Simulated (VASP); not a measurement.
# KF (P-6m2) in VASP: further runs, part 2 of 3

VASP 6.6.1.

## (3) Single point, r2SCAN

POSCAR

```
KF
1.0
    3.6932396426      0.0000000000      0.0000000000
   -1.8466198213      3.1984393528      0.0000000000
    0.0000000000      0.0000000000      3.3620959823
K F
1 1
Direct
    0.0000000000      0.0000000000      0.5000000000
    0.6666666667      0.3333333333      0.0000000000
```

INCAR.step1

```
SYSTEM = KF
PREC     = Accurate       ! precision mode
ENCUT    = 660            ! plane-wave cutoff, eV
ISMEAR   = 0              ! smearing method
SIGMA    = 0.02           ! smearing width, eV
LREAL    = .FALSE.        ! projectors in reciprocal space
LASPH    = .TRUE.         ! aspherical terms in the spheres
NELM     = 120            ! most SCF steps
NBANDS   = 15             ! bands
GGA      = PE             ! functional
ALGO     = Normal         ! electronic algorithm
EDIFF    = 1E-5           ! SCF threshold, eV
LWAVE    = .TRUE.         ! write WAVECAR
LCHARG   = .FALSE.        ! write CHGCAR
GGA_COMPAT= .FALSE.
```

INCAR.step2

```
SYSTEM = KF
PREC     = Accurate       ! precision mode
ENCUT    = 660            ! plane-wave cutoff, eV
EDIFF    = 1E-6           ! SCF threshold, eV
ISMEAR   = 0              ! smearing method
SIGMA    = 0.02           ! smearing width, eV
LREAL    = .FALSE.        ! projectors in reciprocal space
LASPH    = .TRUE.         ! aspherical terms in the spheres
NELM     = 120            ! most SCF steps
ALGO     = Normal         ! electronic algorithm
ISIF     = 2              ! what is computed and relaxed
LWAVE    = .FALSE.        ! write WAVECAR
LCHARG   = .FALSE.        ! write CHGCAR
METAGGA  = R2SCAN         ! meta-GGA
LMIXTAU  = .TRUE.       
NBANDS   = 15             ! bands
ISTART   = 1            
GGA_COMPAT= .FALSE.
```

KPOINTS

```
Automatic mesh
0
G
  6 6 8
  0 0 0
```

Potentials or basis: VASP PAW PBE potentials, release 64 (K_sv, F).

The run is started by

```bash
$ cat potpaw_PBE.64/K_sv/POTCAR potpaw_PBE.64/F/POTCAR > POTCAR
$ cp INCAR.step1 INCAR
$ mpirun -np 1 vasp_std > vasp.out
$ cp INCAR.step2 INCAR
$ mpirun -np 1 vasp_std > vasp.out
```

OUTCAR:

```text
SYSTEM = KF
   PREC = Accurate
   ENCUT = 660
   EDIFF = 1E-6
   ISMEAR = 0
   LREAL = .FALSE.
   LASPH = .TRUE.
   NELM = 120
   ISIF = 2
   METAGGA = R2SCAN
   ISTART = 1

 ion  position               nearest neighbor table
   1  0.000  0.000  0.500-   2 2.72   2 2.72   2 2.72   2 2.72   2 2.72   2 2.72
   2  0.667  0.333  0.000-   1 2.72   1 2.72   1 2.72   1 2.72   1 2.72   1 2.72

  LATTYP: Found a hexagonal cell.
 ALAT       =     3.6932396426
 C/A-ratio  =     0.9103378897

  Lattice vectors:

 A1 = (   3.6932396426,   0.0000000000,   0.0000000000)
 A2 = (  -1.8466198213,   3.1984393528,   0.0000000000)
 A3 = (   0.0000000000,   0.0000000000,   3.3620959823)

Analysis of symmetry for initial positions (statically):
=====================================================================
 Subroutine PRICEL returns:
 Original cell was already a primitive cell.

 Routine SETGRP: Setting up the symmetry group for a
 hexagonal supercell.

 Subroutine GETGRP returns: Found 12 space group operations
 (whereof 12 operations were pure point group operations)
 out of a pool of 24 trial point group operations.

The static configuration has the point symmetry D_3h.

Analysis of symmetry for dynamics (positions and initial velocities):
=====================================================================
 Subroutine PRICEL returns:
 Original cell was already a primitive cell.

 Routine SETGRP: Setting up the symmetry group for a
 hexagonal supercell.

 Subroutine GETGRP returns: Found 12 space group operations
 (whereof 12 operations were pure point group operations)
 out of a pool of 24 trial point group operations.

The dynamic configuration has the point symmetry D_3h.

 Subroutine INISYM returns: Found 12 space group operations
 (whereof 12 operations are pure point group operations),
 and found     1 'primitive' translations

----------------------------------------------------------------------------------------

                                     Primitive cell

[... 121 lines left out ...]
 non-spin polarized calculation
 Gauss-broadening in eV      SIGMA  =   0.02
  energy-cutoff  :      660.00
  volume of cell :       39.72
 maximum number of plane-waves:      1572
 NGX is ok and might be reduce to    32

 number of electron      15.9999998 magnetization

 Free energy of the ion-electron system (eV)
  ---------------------------------------------------
  ext. energy  EPLUGINS =         0.00000000
  ---------------------------------------------------
  free energy    TOTEN  =       -14.85676550 eV

  energy without entropy =      -14.85676550  energy(sigma->0) =      -14.85676550

 E-fermi :  -3.1167     XC(G=0):  -8.6776

 val. band max:       -3.2085513574   @ k =   0.0000   0.0000   0.0000
 cond. band min:       3.1181091276   @ k =   0.0000   0.0000   0.0000
 fundamental gap:      6.3266604850
 Fermi energy:        -3.1167134381

 k-point     1 :       0.0000    0.0000    0.0000
  band No.  band energies     occupation
      1     -30.8625      2.00000
      2     -23.1219      2.00000
      3     -13.3668      2.00000
      4     -13.3668      2.00000
      5     -13.2326      2.00000
      6      -3.4290      2.00000
      7      -3.4290      2.00000
      8      -3.2086      2.00000
      9       3.1181      0.00000
     10       6.2835      0.00000
     11       8.8248      0.00000
     12       8.8248      0.00000
     13      11.3869      0.00000
     14      11.3869      0.00000
[... 401 lines left out ...]
      2     -23.1254      2.00000
      3     -13.7229      2.00000
      4     -13.6292      2.00000
      5     -13.3725      2.00000
      6      -3.8426      2.00000
      7      -3.5987      2.00000
      8      -3.5216      2.00000
      9       5.9488      0.00000
     10       7.2967      0.00000
     11       9.3662      0.00000
     12       9.7335      0.00000
     13      10.4735      0.00000
     14      10.5389      0.00000
     15      14.1145      0.00000

 [... further k-points ...]

------------------------ aborting loop because EDIFF is reached ----------------------------------------

  FORCE on cell =-STRESS in cart. coord.  units (eV):
  Direction    XX          YY          ZZ          XY          YZ          ZX
  --------------------------------------------------------------------------------------
  -------------------------------------------------------------------------------------
  Total       -0.4625178     -0.4625178     -0.5273674      0.0000000      0.0000000      0.0000000
  in kB      -18.6587849    -18.6587849    -21.2749311      0.0000000      0.0000000      0.0000000
  external PRESSURE =     -19.5308336 kB  Pullay stress =       0.0000000 kB

 VOLUME and BASIS-vectors are now :
 -----------------------------------------------------------------------------
  energy-cutoff  :      660.00
  volume of cell :       39.72
      direct lattice vectors                 reciprocal lattice vectors
     3.693239643  0.000000000  0.000000000     0.270764991  0.156326241  0.000000000
    -1.846619821  3.198439353  0.000000000     0.000000000  0.312652481  0.000000000
     0.000000000  0.000000000  3.362095982     0.000000000  0.000000000  0.297433507

 POSITION                                       TOTAL-FORCE (eV/Angst)
 -----------------------------------------------------------------------------------
      0.00000      0.00000      1.68105         0.000000      0.000000      0.000000
      1.84662      1.06615      0.00000        -0.000000      0.000000      0.000000
 -----------------------------------------------------------------------------------
    total drift:                                0.000000     -0.000000     -0.000000

  FREE ENERGIE OF THE ION-ELECTRON SYSTEM (eV)
  ---------------------------------------------------
  free  energy   TOTEN  =       -14.8567654968 eV

  energy  without entropy=      -14.8567654968  energy(sigma->0) =      -14.85676550
```

OUTCAR.step1:

```text
SYSTEM = KF
   PREC = Accurate
   ENCUT = 660
   ISMEAR = 0
   LREAL = .FALSE.
   LASPH = .TRUE.
[... 655 lines left out ...]
      0.00000      0.00000      1.68105        -0.000000      0.000000      0.000000
      1.84662      1.06615      0.00000         0.000000     -0.000000      0.000000
 -----------------------------------------------------------------------------------
    total drift:                                0.000000     -0.000000     -0.000000

  FREE ENERGIE OF THE ION-ELECTRON SYSTEM (eV)
  ---------------------------------------------------
  free  energy   TOTEN  =        -8.1780369054 eV

  energy  without entropy=       -8.1780369054  energy(sigma->0) =       -8.17803691
```

Run time: 1.9 min. Hardware: 1 thread of AMD EPYC 7R43 (Zen 3), shared host; peak memory 0.15 GiB.

What came out:

```
Free energy            : -14.8568 eV
Pressure               : -2.0 GPa
Band gap on the k mesh : 6.33 eV
```

Stress tensor (GPa, compression positive):
```
-1.87  0.00  0.00
 0.00 -1.87  0.00
 0.00  0.00 -2.13
```

Caveat: the PAW data sets were made with another functional, which shifts forces and pressure a little.

[end of part 2 of 3]
